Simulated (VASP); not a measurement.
Here is a VASP 6.6.1 calculation.

File INCAR:

```
ALGO = Normal ; EDIFF = 1E-6
ENCUT = 500 ; GGA_COMPAT = F
ISIF = 2 ; ISMEAR = 0
LASPH = T ; LCHARG = F
LREAL = F ; LWAVE = F
NBANDS = 45 ; NELM = 120
PREC = Accurate ; SIGMA = 0.15
```

The input KPOINTS:

```
k-points
0
Gamma
  15 15 4
```

POSCAR

```
Ti
1.0
   -2.0005327140     -2.0005327140      0.0000000000
    2.0005327140     -2.0005327140      0.0000000000
    0.0000000000      0.0000000000     12.4031962838
Ti
6
Direct
    0.0000000000      0.0000000000      0.8870882651
    0.5000000000      0.5000000000      0.0806297249
    0.0000000000      0.0000000000      0.2419214329
    0.5000000000      0.5000000000      0.4032131410
    0.0000000000      0.0000000000      0.5645048490
    0.5000000000      0.5000000000      0.7257965571
```

Potentials or basis: VASP PAW LDA potentials, release 64 (Ti_sv).

Launch:

```bash
$ cat potpaw_LDA.64/Ti_sv/POTCAR > POTCAR
$ mpirun -np 1 vasp_std > vasp.out
```

Predict the band gap on the k mesh.

zero (bands 36 and 37 overlap by 0.83 eV).

What does it give for the pressure?

-3.1 GPa.

What does it give for the largest force?

0.282 eV/Å.

Stress tensor (GPa, compression positive):
```
-3.44  0.00  0.00
 0.00 -3.44  0.00
 0.00  0.00 -2.40
```

Caveat: the cell stands under tension.

Run time: the LDA single point behind this (6 atoms in its input) took 16 min on one MPI rank of virtual AMD Turin. The host was shared, so the time is rough.
